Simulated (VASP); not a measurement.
# MgO in VASP: notebook, part 2 of 2

VASP 6.6.1. The steps go on from the part before.

## Step 5: Single point, PBEsol

File INCAR:

```
SYSTEM = MgO
PREC = Accurate
ENCUT = 520
EDIFF = 1E-6
ISMEAR = 0
SIGMA = 0.05
LREAL = .FALSE.
LASPH = .TRUE.
NELM = 100
ALGO = Normal
ISIF = 2
LWAVE = .FALSE.
LCHARG = .FALSE.
LDIPOL = .TRUE.
IDIPOL = 3
DIPOL = 0.5 0.5 0.500
GGA = PS
NBANDS = 41
```

File KPOINTS:

```
regular mesh
0
G
  8 8 1
  0 0 0
```

File POSCAR:

```
MgO
1.0
    2.9804294380      0.0000000000      0.0000000000
    0.0000000000      2.9804294380      0.0000000000
    0.0000000000      0.0000000000     34.6940393200
Mg O
7 7
Direct
    0.4999999999      0.4999999999      0.3184150898
    0.9999999999      0.0000000000      0.3783856701
    0.4999999999      0.4999999999      0.4392766563
    0.9999999999      0.0000000000      0.5000000005
    0.4999999999      0.4999999999      0.5607233446
    0.9999999999      0.0000000000      0.6216143308
    0.4999999999      0.4999999999      0.6815849111
    0.9999999999      0.0000000000      0.3170573452
    0.4999999999      0.4999999999      0.3786196540
    0.9999999999      0.0000000000      0.4392392825
    0.4999999999      0.4999999999      0.4999999999
    0.9999999999      0.0000000000      0.5607607174
    0.4999999999      0.4999999999      0.6213803457
    0.9999999999      0.0000000000      0.6829426548
```

The run is started by

```sh
$ cat potpaw_PBE.64/Mg/POTCAR potpaw_PBE.64/O/POTCAR > POTCAR
$ mpirun -np 1 vasp_std > vasp.out
```

Run time: 5.9 min. Hardware: 1 thread of Intel Xeon Platinum 8375C at 2.90GHz (Ice Lake), shared host; peak memory 0.46 GiB.

Results (log left out):

```yaml
Free_energy: -86.4443 eV
Largest_force: 0.019 eV/Å
Band_gap_on_the_k_mesh: 3.73 eV
```

Forces in eV/Å, atoms in the order of the input:
```
Mg   0.000  0.000  0.019
Mg   0.000  0.000  0.005
Mg   0.000  0.000  0.000
Mg   0.000  0.000  0.000
Mg   0.000  0.000  0.000
Mg   0.000  0.000 -0.005
Mg   0.000  0.000 -0.019
O    0.000  0.000 -0.002
O    0.000  0.000 -0.001
O    0.000  0.000 -0.001
O    0.000  0.000  0.000
O    0.000  0.000  0.001
O    0.000  0.000  0.001
O    0.000  0.000  0.002
```

Levels at points of the mesh, in eV from the valence-band top:
```
           k point  band 24  band 25  band 26  band 27  band 28  band 29  band 30  band 31  band 32  band 33
(0.00, 0.00, 0.00)    -0.26    -0.09    -0.09     0.00     0.00     3.72     3.79     5.09     5.34     5.47
(0.50, 0.00, 0.00)    -0.64    -0.64    -0.57    -0.27    -0.27     6.87     6.88     7.72     7.85     8.02
(0.50, 0.50, 0.00)    -1.46    -1.46    -1.44    -0.58    -0.58     8.54     8.55     9.13     9.13     9.67
```

Caveat: the PAW data sets were made with another functional, which shifts forces and pressure a little.

## Step 6: Relaxation of the atoms, LDA

File INCAR:

```
PREC = Accurate
ENCUT = 520
EDIFF = 1E-7
ISMEAR = 0
SIGMA = 0.05
LREAL = False
LASPH = True
NELM = 100
ALGO = Normal
ISIF = 2
LWAVE = False
LCHARG = False
LDIPOL = True
IDIPOL = 3
DIPOL = 0.5 0.5 0.500
IBRION = 2
NSW = 90
EDIFFG = -0.015
KPAR = 4
```

File KPOINTS:

```
Automatic mesh
0
Gamma
  8 8 1
```

File POSCAR:

```
MgO
1.0
    2.9420210010      0.0000000000      0.0000000000
    0.0000000000      2.9420210010      0.0000000000
    0.0000000000      0.0000000000     28.4819380000
Mg O
7 7
Direct
    0.5000000000      0.5000000000      0.2808797632
    0.0000000000      0.0000000000      0.3539198421
    0.5000000000      0.5000000000      0.4269599211
    0.0000000000      0.0000000000      0.5000000000
    0.5000000000      0.5000000000      0.5730400789
    0.0000000000      1.0000000000      0.6460801579
    0.5000000000      0.5000000000      0.7191202368
    0.0000000000      1.0000000000      0.2808797632
    0.5000000000      0.5000000000      0.3539198421
    0.0000000000      1.0000000000      0.4269599211
    0.5000000000      0.5000000000      0.5000000000
    0.0000000000      0.0000000000      0.5730400789
    0.5000000000      0.5000000000      0.6460801579
    0.0000000000      0.0000000000      0.7191202368
```

Potentials or basis: VASP PAW LDA potentials, release 64 (Mg, O).

The run is started by

```sh
$ cat potpaw_LDA.64/Mg/POTCAR potpaw_LDA.64/O/POTCAR > POTCAR
$ mpirun -np 4 vasp_std > vasp.out
```

It took 16 min on 4 MPI ranks of Oxide Virtual Turin-like, shared host; peak memory 0.32 GiB.

The run converged. Its results:

```
Free energy                  : -92.7470 eV
Energy gained by relaxing    : 1.4 meV/atom
Ionic steps                  : 15
Largest force after relaxing : 0.009 eV/Å
Band gap on the k mesh       : 3.84 eV
```

Forces on the atoms (eV/Å):
```
Mg   0.000  0.000  0.002
Mg   0.000  0.000 -0.009
Mg   0.000  0.000  0.002
Mg   0.000  0.000  0.000
Mg   0.000  0.000 -0.002
Mg   0.000  0.000  0.009
Mg   0.000  0.000 -0.002
O    0.000  0.000  0.003
O    0.000  0.000  0.005
O    0.000  0.000  0.007
O    0.000  0.000  0.000
O    0.000  0.000 -0.007
O    0.000  0.000 -0.005
O    0.000  0.000 -0.003
```

The path:
| step | energy change (eV) | largest force (eV/Å) | pressure (GPa) |
| --- | --- | --- | --- |
| 1 | 0.0000 | 0.4470 | -2.50 |
| 2 | -0.0169 | 0.1113 | -2.46 |
| 3 | -0.0169 | 0.1117 | -2.46 |
| 4 | -0.0178 | 0.0373 | -2.45 |
| 5 | -0.0178 | 0.0273 | -2.45 |
| 6 | -0.0180 | 0.0249 | -2.43 |
| 7 | -0.0181 | 0.0535 | -2.40 |
| 8 | -0.0182 | 0.0528 | -2.39 |
| 9 | -0.0185 | 0.0502 | -2.36 |
| 10 | -0.0189 | 0.0446 | -2.30 |
| 11 | -0.0194 | 0.0336 | -2.18 |
| 12 | -0.0194 | 0.0300 | -2.14 |
| 13 | -0.0196 | 0.0218 | -2.15 |
| 14 | -0.0196 | 0.0298 | -2.15 |
| 15 | -0.0197 | 0.0092 | -2.16 |

Final structure:
```
CELL_PARAMETERS angstrom
2.94202 0.00000 0.00000
0.00000 2.94202 0.00000
0.00000 0.00000 28.48194
ATOMIC_POSITIONS crystal
Mg 0.50000 0.50000 0.28251
Mg 0.00000 0.00000 0.35449
Mg 0.50000 0.50000 0.42731
Mg 0.00000 0.00000 0.50000
Mg 0.50000 0.50000 0.57269
Mg 0.00000 0.00000 0.64551
Mg 0.50000 0.50000 0.71749
O 0.00000 0.00000 0.28105
O 0.50000 0.50000 0.35472
O 0.00000 0.00000 0.42727
O 0.50000 0.50000 0.50000
O 0.00000 0.00000 0.57273
O 0.50000 0.50000 0.64528
O 0.00000 0.00000 0.71895
```

Levels at points of the mesh, in eV from the valence-band top:
```csv
k point,band 24,band 25,band 26,band 27,band 28,band 29,band 30,band 31,band 32,band 33
"(0.00, 0.00, 0.00)",-0.28,-0.09,-0.09,0.00,0.00,3.84,3.88,5.43,5.79,5.99
"(0.50, 0.00, 0.00)",-0.70,-0.70,-0.62,-0.31,-0.31,6.86,6.87,7.94,8.04,8.28
"(0.50, 0.50, 0.00)",-1.52,-1.52,-1.52,-0.63,-0.63,8.61,8.62,9.17,9.17,9.75
```

## Step 7: Relaxation of the atoms, PBEsol

File INCAR:

```
ALGO     = Normal         # electronic algorithm
DIPOL    = 0.5 0.5 0.500
EDIFF    = 1E-6           # SCF threshold, eV
EDIFFG   = -0.015         # ionic threshold
ENCUT    = 520            # plane-wave cutoff, eV
GGA      = PS             # functional
IBRION   = 2              # ionic algorithm
IDIPOL   = 3            
ISIF     = 2              # what is computed and relaxed
ISMEAR   = 0              # smearing method
KPAR     = 4            
LASPH    = True           # aspherical terms in the spheres
LCHARG   = False          # write CHGCAR
LDIPOL   = True         
LREAL    = False          # projectors in reciprocal space
LWAVE    = False          # write WAVECAR
NELM     = 100            # most SCF steps
NSW      = 90             # ionic steps
PREC     = Accurate       # precision mode
SIGMA    = 0.05           # smearing width, eV
```

File KPOINTS:

```
k-points
0
Gamma
  8 8 1
```

File POSCAR:

```
MgO
1.0
    2.9804294380      0.0000000000      0.0000000000
    0.0000000000      2.9804294380      0.0000000000
    0.0000000000      0.0000000000     28.6448912000
Mg O
7 7
Direct
    0.5000000000      0.5000000000      0.2792819126
    1.0000000000      0.0000000000      0.3528546084
    0.5000000000      0.5000000000      0.4264273042
    1.0000000000      0.0000000000      0.5000000000
    0.5000000000      0.5000000000      0.5735726958
    1.0000000000      0.0000000000      0.6471453916
    0.5000000000      0.5000000000      0.7207180874
    1.0000000000      0.0000000000      0.2792819126
    0.5000000000      0.5000000000      0.3528546084
    1.0000000000      0.0000000000      0.4264273042
    0.5000000000      0.5000000000      0.5000000000
    1.0000000000      0.0000000000      0.5735726958
    0.5000000000      0.5000000000      0.6471453916
    1.0000000000      0.0000000000      0.7207180874
```

Potentials or basis: VASP PAW PBE potentials, release 64 (Mg, O).

The run is started by

```sh
$ cat potpaw_PBE.64/Mg/POTCAR potpaw_PBE.64/O/POTCAR > POTCAR
$ mpirun -np 4 vasp_std > vasp.out
```

OUTCAR:

```text
EDIFF = 1E-6
   EDIFFG = -0.015
   ENCUT = 520
   GGA = PS
   IBRION = 2
   ISIF = 2
   ISMEAR = 0
   LASPH = True
   LREAL = False
   NELM = 100
   NSW = 90
   PREC = Accurate

 ion  position               nearest neighbor table
   1  0.500  0.500  0.279-   8 2.11   8 2.11   8 2.11   8 2.11   9 2.11   2 2.98   2 2.98   2 2.98
                             2 2.98
   2  0.000  0.000  0.353-   9 2.11   9 2.11   9 2.11   9 2.11  10 2.11   8 2.11   3 2.98   3 2.98
                             3 2.98   3 2.98   1 2.98   1 2.98   1 2.98   1 2.98
   3  0.500  0.500  0.426-  10 2.11  10 2.11  10 2.11  10 2.11   9 2.11  11 2.11   2 2.98   2 2.98
                             2 2.98   2 2.98   4 2.98   4 2.98   4 2.98   4 2.98
   4  0.000  0.000  0.500-  11 2.11  11 2.11  11 2.11  11 2.11  12 2.11  10 2.11   5 2.98   5 2.98
                             3 2.98   5 2.98   3 2.98   3 2.98   5 2.98   3 2.98
   5  0.500  0.500  0.574-  12 2.11  12 2.11  12 2.11  12 2.11  13 2.11  11 2.11   6 2.98   6 2.98
                             6 2.98   6 2.98   4 2.98   4 2.98   4 2.98   4 2.98
   6  0.000  0.000  0.647-  13 2.11  13 2.11  13 2.11  13 2.11  12 2.11  14 2.11   5 2.98   5 2.98
                             5 2.98   5 2.98   7 2.98   7 2.98   7 2.98   7 2.98
   7  0.500  0.500  0.721-  14 2.11  14 2.11  14 2.11  14 2.11  13 2.11   6 2.98   6 2.98   6 2.98
                             6 2.98
   8  0.000  0.000  0.279-   1 2.11   1 2.11   1 2.11   1 2.11   2 2.11
   9  0.500  0.500  0.353-   2 2.11   2 2.11   2 2.11   2 2.11   3 2.11   1 2.11
  10  0.000  0.000  0.426-   3 2.11   3 2.11   3 2.11   3 2.11   2 2.11   4 2.11
  11  0.500  0.500  0.500-   4 2.11   4 2.11   4 2.11   4 2.11   5 2.11   3 2.11
  12  0.000  0.000  0.574-   5 2.11   5 2.11   5 2.11   5 2.11   6 2.11   4 2.11
  13  0.500  0.500  0.647-   6 2.11   6 2.11   6 2.11   6 2.11   5 2.11   7 2.11
  14  0.000  0.000  0.721-   7 2.11   7 2.11   7 2.11   7 2.11   6 2.11

  LATTYP: Found a simple tetragonal cell.
 ALAT       =     2.9804294380
 C/A-ratio  =     9.6109945885

  Lattice vectors:

 A1 = (   2.9804294380,   0.0000000000,   0.0000000000)
 A2 = (   0.0000000000,   2.9804294380,   0.0000000000)
 A3 = (   0.0000000000,   0.0000000000,  28.6448912000)

Analysis of symmetry for initial positions (statically):
=====================================================================
 Subroutine PRICEL returns:
 Original cell was already a primitive cell.

[... 178 lines left out ...]

 Free energy of the ion-electron system (eV)
  ---------------------------------------------------
  ext. energy  EPLUGINS =         0.00000000
  ---------------------------------------------------
  free energy    TOTEN  =       -86.42208077 eV

  energy without entropy =      -86.42208077  energy(sigma->0) =      -86.42208077

------------------------ aborting loop because EDIFF is reached ----------------------------------------

  FORCE on cell =-STRESS in cart. coord.  units (eV):
  Direction    XX          YY          ZZ          XY          YZ          ZX
  --------------------------------------------------------------------------------------
  -------------------------------------------------------------------------------------
  Total       -4.2394634     -4.2394634     -0.3972534      0.0000000      0.0000000     -0.0000000
  in kB      -26.6941816    -26.6941816     -2.5013437      0.0000000      0.0000000     -0.0000000
  external PRESSURE =     -18.6299023 kB  Pullay stress =       0.0000000 kB
[... 227 lines left out ...]
--------------------------------------- Ionic step        6  -------------------------------------------

 number of electron      55.9999984 magnetization

 dipolmoment           0.000000      0.000000      0.000000 electrons x Angstroem

 Free energy of the ion-electron system (eV)
  ---------------------------------------------------
  ext. energy  EPLUGINS =         0.00000000
  ---------------------------------------------------
  free energy    TOTEN  =       -86.44366715 eV

  energy without entropy =      -86.44366715  energy(sigma->0) =      -86.44366715

 E-fermi :  -0.7475     XC(G=0):  -6.3210

 val. band max:       -0.9774440298   @ k =   0.0000   0.0000   0.0000
 cond. band min:       2.7531359720   @ k =   0.0000   0.0000   0.0000
 fundamental gap:      3.7305800018
 Fermi energy:        -0.7475186225

 k-point     1 :       0.0000    0.0000    0.0000
  band No.  band energies     occupation
      1     -18.0911      2.00000
      2     -17.8899      2.00000
      3     -17.5726      2.00000
      4     -17.1926      2.00000
      5     -16.8598      2.00000
      6     -16.6333      2.00000
[... 574 lines left out ...]
     35       9.1165      0.00000
     36       9.3314      0.00000

------------------------ aborting loop because EDIFF is reached ----------------------------------------

 vacuum level on the upper side and lower side of the slab       (xc-potential included)        -0.010        -0.010

  FORCE on cell =-STRESS in cart. coord.  units (eV):
  Direction    XX          YY          ZZ          XY          YZ          ZX
  --------------------------------------------------------------------------------------
  -------------------------------------------------------------------------------------
  Total       -4.1726926     -4.1726926     -0.3581854      0.0000000     -0.0000000     -0.0000000
  in kB      -26.2737529    -26.2737529     -2.2553481      0.0000000     -0.0000000     -0.0000000
  external PRESSURE =     -18.2676180 kB  Pullay stress =       0.0000000 kB
[... 29 lines left out ...]
  FREE ENERGIE OF THE ION-ELECTRON SYSTEM (eV)
  ---------------------------------------------------
  free  energy   TOTEN  =       -86.4436671484 eV

  energy  without entropy=      -86.4436671484  energy(sigma->0) =      -86.44366715

 reached required accuracy - stopping structural energy minimisation

 vacuum level on the upper side and lower side of the slab         4.276         4.276
```

OSZICAR:

```text
N       E                     dE             d eps       ncg     rms          rms(c)
DAV:   1     0.447207013463E+03    0.44721E+03   -0.25482E+04  1088   0.131E+03
DAV:   2    -0.400083420479E+02   -0.48722E+03   -0.47594E+03  1480   0.306E+02
DAV:   3    -0.965072259268E+02   -0.56499E+02   -0.56255E+02  1220   0.114E+02
DAV:   4    -0.977154330160E+02   -0.12082E+01   -0.12055E+01  1392   0.193E+01
[... 71 lines left out ...]
DAV:   2    -0.864436727354E+02   -0.39094E-05   -0.10878E-04  1376   0.692E-02    0.676E-03
DAV:   3    -0.864436707441E+02    0.19913E-05   -0.80610E-06  1320   0.207E-02    0.585E-03
DAV:   4    -0.864436693132E+02    0.14309E-05   -0.13682E-06   984   0.857E-03    0.368E-03
DAV:   5    -0.864436672564E+02    0.20568E-05   -0.58574E-06  1240   0.252E-02    0.328E-03
DAV:   6    -0.864436671484E+02    0.10796E-06   -0.31925E-06  1216   0.122E-02
   6 F= -.86443667E+02 E0= -.86443667E+02  d E =-.334269E-04
```

Wall time 7.2 min (4 MPI ranks of Oxide Virtual Turin-like, shared host); peak memory 0.4 GiB.

What came out:

* Free energy: -86.4437 eV
* Energy gained by relaxing: 1.5 meV/atom
* Ionic steps: 6
* Largest force after relaxing: 0.006 eV/Å
* Band gap on the k mesh: 3.73 eV

Forces on the atoms (eV/Å):
```
Mg   0.000  0.000  0.005
Mg   0.000  0.000  0.004
Mg   0.000  0.000  0.000
Mg   0.000  0.000  0.000
Mg   0.000  0.000  0.000
Mg   0.000  0.000 -0.004
Mg   0.000  0.000 -0.005
O    0.000  0.000  0.005
O    0.000  0.000  0.002
O    0.000  0.000  0.006
O    0.000  0.000  0.000
O    0.000  0.000 -0.006
O    0.000  0.000 -0.002
O    0.000  0.000 -0.005
```

Step by step:
```tsv
step	energy change (eV)	largest force (eV/Å)	pressure (GPa)
1	0.0000	0.4535	-1.86
2	-0.0207	0.0971	-1.83
3	-0.0208	0.1036	-1.83
4	-0.0215	0.0237	-1.83
5	-0.0216	0.0205	-1.83
6	-0.0216	0.0060	-1.83
```

Final structure:
```
CELL_PARAMETERS angstrom
2.98043 0.00000 0.00000
0.00000 2.98043 0.00000
0.00000 0.00000 28.64489
ATOMIC_POSITIONS crystal
Mg 0.50000 0.50000 0.28015
Mg 0.00000 0.00000 0.35274
Mg 0.50000 0.50000 0.42646
Mg 0.00000 0.00000 0.50000
Mg 0.50000 0.50000 0.57354
Mg 0.00000 0.00000 0.64726
Mg 0.50000 0.50000 0.71985
O 0.00000 0.00000 0.27847
O 0.50000 0.50000 0.35302
O 0.00000 0.00000 0.42641
O 0.50000 0.50000 0.50000
O 0.00000 0.00000 0.57359
O 0.50000 0.50000 0.64698
O 0.00000 0.00000 0.72153
```

Caveat: the PAW data sets were made with another functional, which shifts forces and pressure a little.

## Step 8: Overview

| task | level | potentials or basis | cell | gap on the mesh (eV) | largest force (eV/Å) |
| --- | --- | --- | --- | --- | --- |
| single point | PBEsol | VASP PAW PBE potentials, release 64 (Mg, O) | a = 2.980, b = 2.980, c = 24.430 Å, 10 atoms, atomic positions A | 3.67 | 0.02 |
| single point | LDA | VASP PAW LDA potentials, release 64 (Mg, O) | a = 2.942, b = 2.942, c = 28.482 Å, 14 atoms, atomic positions B | 3.82 | 0.05 |
| single point | PBEsol | VASP PAW PBE potentials, release 64 (Mg, O) | a = 2.980, b = 2.980, c = 28.645 Å, 14 atoms, atomic positions C | 3.72 | 0.02 |
| single point | PBEsol | VASP PAW PBE potentials, release 64 (Mg, O) | a = 2.980, b = 2.980, c = 34.694 Å, 14 atoms, atomic positions C | 3.73 | 0.02 |
| relaxation of the atoms | LDA | VASP PAW LDA potentials, release 64 (Mg, O) | atoms relaxed from a = 2.942, b = 2.942, c = 28.482 Å, 14 atoms, atomic positions D | 3.84 | 0.01 |
| relaxation of the atoms | PBEsol | VASP PAW PBE potentials, release 64 (Mg, O) | atoms relaxed from a = 2.980, b = 2.980, c = 28.645 Å, 14 atoms, atomic positions E | 3.73 | 0.01 |

Alike in all rows: no spin polarisation; k mesh 8 × 8 × 1; cutoff (eV) 520; smearing gaussian 0.05 eV.

Caveats: the PAW data sets were made with another functional, which shifts forces and pressure a little (at least some runs).

Absolute energies hang on the potentials; compare differences alone.
